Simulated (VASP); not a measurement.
# RaSe: single point with PBE

RaSe:

```
Ra Se
1.0
     0.00000    3.66476    3.66476
     3.66476    0.00000    3.66476
     3.66476    3.66476    0.00000
Ra Se
1 1
Direct
  0.50000 0.50000 0.50000
  0.00000 0.00000 0.00000
```

```json
{
 "Program": "VASP 6.6.1",
 "Task": "single point",
 "Functional": "PBE",
 "Potentials or basis": "VASP PAW PBE potentials, release 64 (Ra_sv, Se)",
 "Cutoff": "500 eV",
 "k mesh": "4 × 4 × 4",
 "Occupations": "gaussian, width 0.1 eV",
 "Spin": "no spin polarisation"
}
```

```
Pressure               : -4.2 GPa
Band gap on the k mesh : 1.72 eV
```

Levels at points of the mesh, in eV from the valence-band top:
```csv
k point,band 6,band 7,band 8,band 9,band 10,band 11
"(0.00, 0.00, 0.00)",0.00,0.00,0.00,1.72,3.78,3.78
"(0.50, 0.00, 0.00)",-1.51,-0.62,-0.62,4.46,4.81,5.56
"(0.50, 0.50, 0.00)",-0.52,-0.16,-0.16,2.42,3.97,5.46
```

Wall time 13 s on 1 thread of Intel(R) Xeon(R) Platinum 8559C (Emerald Rapids), on a shared host, peak memory 0.24 GiB.

Caveat: the cell stands under tension; spin-orbit coupling is left out, which moves the levels of the heavy elements.
